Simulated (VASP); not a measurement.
Crystal: MoS2.

```
CELL_PARAMETERS angstrom
1.57657 0.91023 5.99560
-1.57657 0.91023 5.99560
0.00000 -1.82046 5.99560
ATOMIC_POSITIONS crystal
Mo 0.00008 0.00008 0.00008
S 0.24653 0.24653 0.24653
S 0.42039 0.42039 0.42039
```

```yaml
Program: VASP 6.6.1
Task: relaxation of cell and atoms
Functional: r2SCAN
Dispersion: rVV10
Potentials_or_basis: VASP PAW PBE potentials, release 64 (Mo_sv, S)
Cutoff: 580 eV
k_mesh: 8 × 8 × 8
Occupations: fermi-dirac, width 0.02 eV
Spin: no spin polarisation
```

At the start: pressure 2.1 GPa; volume 17.21 Å³/atom.

Problem. How do energy, volume and symmetry change on relaxing?

Solution. Over 15 steps the energy falls by 6.1 meV/atom and the volume is 18.04 Å³/atom (+4.8 %); space group R3m (No. 160, to 0.1 Å) before and after.

Step by step:
```csv
step,energy change (eV),largest force (eV/Å),pressure (GPa),volume (Å³)
1,0.0000,0.1352,2.08,51.62
2,-0.0026,0.4090,-2.33,53.31
3,-0.0071,0.2886,-0.44,52.55
4,-0.0103,0.0149,0.37,52.78
5,-0.0105,0.0514,0.20,52.73
6,-0.0130,0.0395,0.16,52.95
7,-0.0176,0.0194,0.12,53.61
8,-0.0157,0.0862,0.28,54.92
9,-0.0184,0.0481,0.21,54.12
10,-0.0184,0.0450,0.20,54.06
11,-0.0172,0.1722,-0.92,54.39
12,-0.0184,0.0085,-0.01,54.12
13,-0.0184,0.0080,-0.01,54.12
14,-0.0184,0.0199,0.03,54.11
15,-0.0184,0.0012,0.00,54.12
```

Final structure:
```
Mo S
1.0
     1.58864    0.91720    6.19020
    -1.58864    0.91720    6.19020
     0.00000   -1.83440    6.19020
Mo S
1 2
Direct
  0.00009 0.00009 0.00009
  0.24974 0.24974 0.24974
  0.41717 0.41717 0.41717
```

Caveat: the PAW data sets were made with another functional, which shifts forces and pressure a little.

Time and hardware: the VASP run behind this (3 atoms in its input) took 79 min of wall time on 8 MPI ranks of Intel Xeon Platinum 8375C (Ice Lake). Launch command: `mpirun -np 8 vasp_std > vasp.out`. The host was shared, so the time is rough.
